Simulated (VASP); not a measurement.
# C (Fd-3m) in VASP: further runs, part 2 of 2

VASP 6.6.1. The steps go on from the part before.

### 4 Elastic constants, PBE

This run uses another cell than the first one, of 5.59 Å³/atom, 0.963 times its volume.

The input, INCAR:

```
SYSTEM = C
ALGO = Normal
EDIFF = 1E-8
ENCUT = 600
GGA = PE
IBRION = 6
ISIF = 3
ISMEAR = 0
LASPH = .TRUE.
LCHARG = .TRUE.
LREAL = .FALSE.
LWAVE = .FALSE.
NELM = 80
NFREE = 2
NSW = 1
POTIM = 0.015
PREC = Accurate
SIGMA = 0.01
```

The input, KPOINTS:

```
k-points
0
G
  12 12 12
  0 0 0
```

The input, POSCAR:

```
C
1.0
    0.0000000000      1.7751889319      1.7751889319
    1.7751889319      0.0000000000      1.7751889319
    1.7751889319      1.7751889319      0.0000000000
C
2
Direct
    0.5000000000      0.5000000000      0.5000000000
    0.7500000000      0.7500000000      0.7500000000
```

Potentials or basis: VASP PAW PBE potentials, release 64 (C).

Command:

```sh
> cat potpaw_PBE.64/C/POTCAR > POTCAR
> mpirun -np 1 vasp_std > vasp.out
```

OUTCAR:

```text
SYSTEM = C
   EDIFF = 1E-8
   ENCUT = 600
   GGA = PE
   IBRION = 6
   ISIF = 3
   ISMEAR = 0
   LASPH = .TRUE.
   LREAL = .FALSE.
   NELM = 80
   NFREE = 2
   NSW = 1
   POTIM = 0.015
   PREC = Accurate

 ion  position               nearest neighbor table
   1  0.500  0.500  0.500-   2 1.54   2 1.54   2 1.54   2 1.54
[... 989 lines left out ...]
             X         Y         Z           dx          dy          dz
      1.775189  1.775189  1.775189     0.000000   -0.707107    0.000000
      2.662783  2.662783  2.662783     0.000000    0.707107    0.000000
[... 21 lines left out ...]
   6 f  =    0.000000 THz     0.000000 2PiTHz    0.000000 cm-1     0.000000 meV
             X         Y         Z           dx          dy          dz
      1.775189  1.775189  1.775189     0.000000    0.000000    0.707107
      2.662783  2.662783  2.662783     0.000000    0.000000    0.707107

--------------------------------------------------------------------------------------------------------

 ELASTIC MODULI CONTR FROM IONIC RELAXATION (kBar)
 Direction    XX          YY          ZZ          XY          YZ          ZX
 --------------------------------------------------------------------------------
 XX           0.0000      0.0000      0.0000      0.0000      0.0000      0.0000
 YY           0.0000      0.0000      0.0000      0.0000      0.0000      0.0000
 ZZ           0.0000      0.0000      0.0000      0.0000      0.0000      0.0000
 XY           0.0000      0.0000      0.0000    -56.4253      0.0000      0.0000
 YZ           0.0000      0.0000      0.0000      0.0000    -56.4253      0.0000
 ZX           0.0000      0.0000      0.0000      0.0000      0.0000    -56.4253
 --------------------------------------------------------------------------------

 TOTAL ELASTIC MODULI (kBar)
 Direction    XX          YY          ZZ          XY          YZ          ZX
 --------------------------------------------------------------------------------
 XX       10827.1384   1396.3772   1396.3772     -0.0000     -0.0000      0.0000
 YY        1396.3772  10827.1384   1396.3772     -0.0000      0.0000      0.0000
 ZZ        1396.3772   1396.3772  10827.1384     -0.0000     -0.0000      0.0000
 XY          -0.0000     -0.0000     -0.0000   5826.5394      0.0000      0.0000
 YZ          -0.0000      0.0000     -0.0000      0.0000   5826.5394      0.0000
 ZX           0.0000      0.0000      0.0000      0.0000      0.0000   5826.5394
 --------------------------------------------------------------------------------
```

OSZICAR:

```text
N       E                     dE             d eps       ncg     rms          rms(c)
DAV:   1     0.243226618892E+01    0.24323E+01   -0.54608E+03  1176   0.108E+03
[... 142 lines left out ...]
DAV:   1    -0.181809721585E+02   -0.64992E-03   -0.13253E+00  4512   0.106E+01    0.253E-01
DAV:   2    -0.181807360574E+02    0.23610E-03   -0.66109E-03  6184   0.903E-01    0.149E-01
DAV:   3    -0.181803278676E+02    0.40819E-03   -0.12349E-03  5168   0.322E-01    0.163E-02
DAV:   4    -0.181803249382E+02    0.29294E-05   -0.51174E-05  5056   0.805E-02    0.952E-03
DAV:   5    -0.181803222367E+02    0.27014E-05   -0.86903E-06  6264   0.259E-02    0.910E-04
DAV:   6    -0.181803222589E+02   -0.22132E-07   -0.37696E-07  4720   0.681E-03    0.437E-04
DAV:   7    -0.181803222564E+02    0.25258E-08   -0.10677E-08  3424   0.108E-03
  15 F= -.18180322E+02 E0= -.18180322E+02  d E =-.111531E-36
```

stdout:

```text
POSCAR found type information on POSCAR C
 POSCAR found :  1 types and       2 ions
 scaLAPACK will be used
 LDA part: xc-table for (Slater+PW92), standard interpolation
 POSCAR, INCAR and KPOINTS ok, starting setup
 FFT: planning ... GRIDC
 FFT: planning ... GRID_SOFT
 FFT: planning ... GRID
 WAVECAR not read
 entering main loop
 Found     1 degrees of freedom:
 Adding 6 more for cell shape distortion
 Finite differences POTIM= 0.01500 DOF=   7
 bond charge predicted
 Finite differences progress:
 bond charge predicted
 Finite differences progress:
 bond charge predicted
 Finite differences progress:
 bond charge predicted
 Finite differences progress:
 bond charge predicted
 Finite differences progress:
 bond charge predicted
 Finite differences progress:
 bond charge predicted
 Finite differences progress:
 bond charge predicted
 Finite differences progress:
 bond charge predicted
 Finite differences progress:
 bond charge predicted
 Finite differences progress:
 bond charge predicted
 Finite differences progress:
 bond charge predicted
 Finite differences progress:
 bond charge predicted
 Finite differences progress:
 bond charge predicted
 Finite differences progress:
```

It took 3.2 min on 1 thread of Intel Xeon Platinum 8259CL at 2.50GHz (Skylake/Cascade Lake), shared host; peak memory 0.19 GiB.

What came out:

| Property | Result |
| --- | --- |
| Elastic constants C11, C12, C44 | 1091, 148, 583 GPa |
| Voigt bulk modulus | 462 GPa |
| Highest phonon frequency at Γ | 1316 cm⁻¹ |

Phonon frequencies in cm⁻¹ (negative: imaginary):
| q point | frequencies |
| --- | --- |
| (0.000, 0.000, 0.000) | 0 0 0 1316 1316 1316 |

Elastic tensor in Voigt notation (GPa, in the Cartesian axes of the cell as first typed):
```
1091  148  148    0    0    0
 148 1091  148    0    0    0
 148  148 1091    0    0    0
   0    0    0  583    0    0
   0    0    0    0  583    0
   0    0    0    0    0  583
```

Clamped-ion elastic tensor (GPa):
```
1091  148  148    0    0    0
 148 1091  148    0    0    0
 148  148 1091    0    0    0
   0    0    0  588    0    0
   0    0    0    0  588    0
   0    0    0    0    0  588
```

Pressure term: the cell is under a pressure of 8.0 GPa, the mean of the first three numbers on the first "in kB" line of OUTCAR. By convention, VASP's IBRION = 6 tables give the curvature of the energy in logarithmic strain, while the moduli and stability follow from the slopes of stress against strain. In a stressed cell the two differ by the pressure in the nine constants of the upper-left block (C11, C12, …, C33). So 8.0 GPa was added to those nine, and the others, such as C44, are unchanged. That makes C11 1091 GPa in place of 1083, and the Voigt bulk modulus 462 GPa in place of 454. The table in the OUTCAR excerpt is as VASP printed it.

Caveat: the cell is under stress, which shifts elastic constants.

### 5 Elastic constants, PBE

This run uses another cell than the first one, of 5.66 Å³/atom, 0.974 times its volume.

The input, INCAR:

```
  PREC = Accurate
  ENCUT = 600
  EDIFF = 1E-8
  ISMEAR = 0
  SIGMA = 0.01
  LREAL = F
  LASPH = T
  NELM = 60
  ALGO = Normal
  ISIF = 3
  LWAVE = F
  LCHARG = F
  GGA = PE
  IBRION = 6
  NFREE = 2
  POTIM = 0.015
  NSW = 1
```

The input, KPOINTS:

```
Automatic mesh
0
Gamma
  12 12 12
```

The input, POSCAR:

```
C
1.0
    0.0000000000      1.7817341148      1.7817341148
    1.7817341148      0.0000000000      1.7817341148
    1.7817341148      1.7817341148      0.0000000000
C
2
Direct
    0.5000000000      0.5000000000      0.5000000000
    0.7500000000      0.7500000000      0.7500000000
```

Command:

```sh
> cat potpaw_PBE.64/C/POTCAR > POTCAR
> mpirun -np 1 vasp_std > vasp.out
```

Run time: 3.2 min. Hardware: 1 thread of Intel Xeon Platinum 8259CL at 2.50GHz (Skylake/Cascade Lake), shared host; peak memory 0.19 GiB.

It converged, with:

* Elastic constants C11, C12, C44: 1065, 133, 568 GPa
* Voigt bulk modulus: 444 GPa
* Highest phonon frequency at Γ: 1302 cm⁻¹

Phonon frequencies in cm⁻¹ (negative: imaginary):
| q point | frequencies |
| --- | --- |
| (0.000, 0.000, 0.000) | 0 0 0 1302 1302 1302 |

Elastic tensor in Voigt notation (GPa, in the Cartesian axes of the cell as first typed):
```
1065  133  133    0    0    0
 133 1065  133    0    0    0
 133  133 1065    0    0    0
   0    0    0  568    0    0
   0    0    0    0  568    0
   0    0    0    0    0  568
```

Clamped-ion elastic tensor (GPa):
```
1065  133  133    0    0    0
 133 1065  133    0    0    0
 133  133 1065    0    0    0
   0    0    0  572    0    0
   0    0    0    0  572    0
   0    0    0    0    0  572
```

Pressure term: here the cell is under a pressure of 3.0 GPa, so 3.0 GPa was added to the nine constants of the upper-left block (C11, C12, …, C33). That makes C11 1065 GPa in place of 1062, and the Voigt bulk modulus 444 GPa in place of 441.

Caveat: the cell is under stress, which shifts elastic constants.
